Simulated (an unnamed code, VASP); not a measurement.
# Al2O3 in VASP and in the unnamed code

```xyz
5
Lattice="1.5036 0.8681 5.7828 -1.5036 0.8681 5.7828 0.0000 -1.7362 5.7828" Properties=species:S:1:pos:R:3 pbc="T T T"
Al    0.0000    0.0000   13.9314
Al    0.0000    0.0000    5.3221
O     0.0000    0.0000   16.8598
O     0.0000    0.0000    7.2496
O     0.0000    0.0000    3.3566
```

Alike in both runs: task single point; functional PBE; k mesh 9 × 9 × 9; occupations gaussian, width 0.05 eV; no spin polarisation.

```csv
,VASP,unnamed code
version,VASP 6.6.1,unnamed code
potentials or method,"VASP PAW PBE potentials, release 64 (Al, O), cutoff 600 eV","scalar-relativistic, plane waves, PAW"
valence electrons in the cell,24,24
```

```tsv
	VASP	unnamed code	unnamed code less VASP
gap on the k mesh at the Fermi level (eV)	4.17	4.17	+0.004
least direct gap on the mesh (eV)	4.17	4.17	+0.004
pressure (GPa)	5.9	6.2	+0.28
traceless stress, the component that is largest in VASP (GPa)	-0.56	-0.52	+0.049
rms of the force components (eV/Å)	0.484	0.484	0.0000
```

Atom by atom the forces differ by 0.001 eV/Å (rms over components).

Run times:

- unnamed code: 12 s of wall time on 1 thread of an Intel Xeon Platinum 8259CL (Skylake/Cascade Lake), started by `dft run input.yaml --threads 1 --pin off --max-ram 2048MiB --backend cpu --events-out ev --progress --plain --runs-dir out`.

Each run was timed once on a host shared with other jobs, which can slow it. A run may also have computed things that aren't shown. The unnamed code was a development build.
